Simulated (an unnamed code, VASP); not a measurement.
**TlBr: VASP beside the unnamed code**

```
CELL_PARAMETERS angstrom
4.03237 0.00000 0.00000
0.00000 4.03237 0.00000
0.00000 0.00000 4.03237
ATOMIC_POSITIONS crystal
Tl 0.00000 0.00000 0.00000
Br 0.50000 0.50000 0.50000
```

Change from the starting cell: volume scaled by 1.04.

Alike in both runs: task single point; functional PBE; k mesh 7 × 7 × 7; occupations fermi-dirac, width 0.05 eV; no spin polarisation.

|  | VASP | unnamed code |
| --- | --- | --- |
| version | VASP 6.6.1 | unnamed code |
| potentials or method | VASP PAW PBE potentials, release 64 (Tl_d, Br), cutoff 500 eV | all-electron LAPW, scalar-relativistic |

|  | VASP | unnamed code | unnamed code less VASP |
| --- | --- | --- | --- |
| gap on the k mesh at the Fermi level (eV) | 2.35 | 2.35 | -0.004 |
| least direct gap on the mesh (eV) | 2.35 | 2.35 | -0.004 |
| pressure (GPa) | 0.3 | 0.3 | +0.03 |

The unnamed code ran all-electron here, and VASP with PAW potentials.

Neither program's run includes spin-orbit coupling.

Cost of the runs:

- unnamed code: 12 s of wall time on 1 thread of an Intel Xeon Platinum 8259CL (Skylake/Cascade Lake), started by `dft run input.yaml --threads 1 --pin off --max-ram 3072MiB --backend cpu --events-out ev --progress --plain --runs-dir out`.

Each time is that of a single run on a shared host, so it is rough. A time includes anything else that the run computed. The unnamed code was a development build.
